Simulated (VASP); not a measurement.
Wanted: the native input for a VASP 6.6.1 run.

- Task: single point
- Functional: PBE
- Potentials or basis: VASP PAW PBE potentials, release 64 (Mo_sv, Se)
- Cutoff: 400 eV
- k mesh: 12 × 12 × 1
- Occupations: fermi-dirac, width 0.02 eV
- Spin: no spin polarisation
- Dipole correction: yes
- Further INCAR settings: ALGO = Normal; EDIFF = 1e-06; NBANDS = 20; NELMDL = -8

The structure of MoSe2 lies in POSCAR:

```
MoSe2
1.0
    3.4184938670      0.0000000000      0.0000000000
   -1.7092469335      2.9605025315      0.0000000000
    0.0000000000      0.0000000000     30.9777226384
Mo Se
1 2
Direct
    0.3333333333      0.6666666667      0.2905313636
    0.6666666667      0.3333333333      0.3428851592
    0.6666666667      0.3333333333      0.2381775680
```

This cell differs from its parent crystal: strain +3.0%.

These files were run (other wordings do the same):

INCAR

```
ALGO     = Normal         # electronic algorithm
DIPOL    = 0.5 0.5 0.291
EDIFF    = 1E-6           # SCF threshold, eV
ENCUT    = 400            # plane-wave cutoff, eV
GGA      = PE             # functional
GGA_COMPAT= F            
IDIPOL   = 3            
ISIF     = 2              # what is computed and relaxed
ISMEAR   = -1             # smearing method
LASPH    = T              # aspherical terms in the spheres
LCHARG   = T              # write CHGCAR
LDIPOL   = T            
LELF     = T              # ELF
LREAL    = F              # projectors in reciprocal space
LVACPOTAV= T            
LVHAR    = T            
LWAVE    = F              # write WAVECAR
NBANDS   = 20             # bands
NELM     = 120            # most SCF steps
NELMDL   = -8           
PREC     = Accurate       # precision mode
SIGMA    = 0.02           # smearing width, eV
```

KPOINTS

```
k-points
0
Gamma
  12 12 1
```

Potentials or basis: VASP PAW PBE potentials, release 64 (Mo_sv, Se).

Run with:

```sh
$ cat potpaw_PBE.64/Mo_sv/POTCAR potpaw_PBE.64/Se/POTCAR > POTCAR
$ mpirun -np 1 vasp_std > vasp.out
```

It gave:

The largest force is 0.268 eV/Å and the band gap on the k mesh is 1.03 eV (least direct gap 1.17 eV).

Caveat: the cell differs from its parent crystal (strain +3.0%).

Wall time 2.1 min on 1 thread of Intel(R) Xeon(R) Processor (Emerald Rapids) (shared host), peak memory 0.37 GiB.
